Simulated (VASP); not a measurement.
**TaGe4: single point with PBE**

The system is TaGe4.

```
Ta Ge
1.0
    -3.37011    3.37011    1.90764
     3.37011   -3.37011    1.90764
     3.37011    3.37011   -1.90764
Ta Ge
1 4
Direct
  0.50000 0.50000 0.00000
  0.30661 0.88031 0.18692
  0.11969 0.30661 0.42630
  0.88031 0.69339 0.57370
  0.69339 0.11969 0.81308
```

```yaml
Program: VASP 6.6.1
Task: single point
Functional: PBE
Potentials_or_basis: VASP PAW PBE potentials, release 64 (Ta_pv, Ge_d)
Cutoff: 520 eV
k_mesh: 12 × 12 × 12
Occupations: gaussian, width 0.1 eV
Spin: no spin polarisation
```

```yaml
Pressure: 0.1 GPa
Largest_force: 0.004 eV/Å
Band_gap_on_the_k_mesh: zero (an odd number of electrons rules out a gap without spin polarisation)
```

Forces on the atoms (eV/Å):
```
Ta   0.000  0.000  0.000
Ge   0.004  0.001  0.000
Ge   0.001 -0.004  0.000
Ge  -0.001  0.004  0.000
Ge  -0.004 -0.001  0.000
```

Levels at points of the mesh, in eV from the Fermi level:
```tsv
k point	band 29	band 30	band 31	band 32	band 33	band 34	band 35	band 36	band 37	band 38
(0.00, 0.00, 0.00)	-2.61	-2.40	-2.40	-1.98	-0.73	-0.73	-0.08	-0.06	2.68	3.11
(0.50, 0.00, 0.00)	-5.38	-3.68	-2.57	-2.05	-0.41	-0.12	0.68	1.17	1.63	2.64
(0.50, 0.50, 0.00)	-4.08	-3.19	-2.02	-1.00	-0.73	-0.22	1.11	1.42	2.40	2.78
(0.50, 0.50, 0.50)	-3.20	-1.21	-0.52	-0.52	0.19	0.21	1.20	1.20	1.75	2.53
```

It took 16 min on 1 thread of Intel Xeon 8259CL (shared host), peak memory 0.76 GiB.

Caveat: spin-orbit coupling is left out, which moves the levels of the heavy elements; an odd number of electrons without spin polarisation forces a metal; a magnetic or distorted state may lie lower.
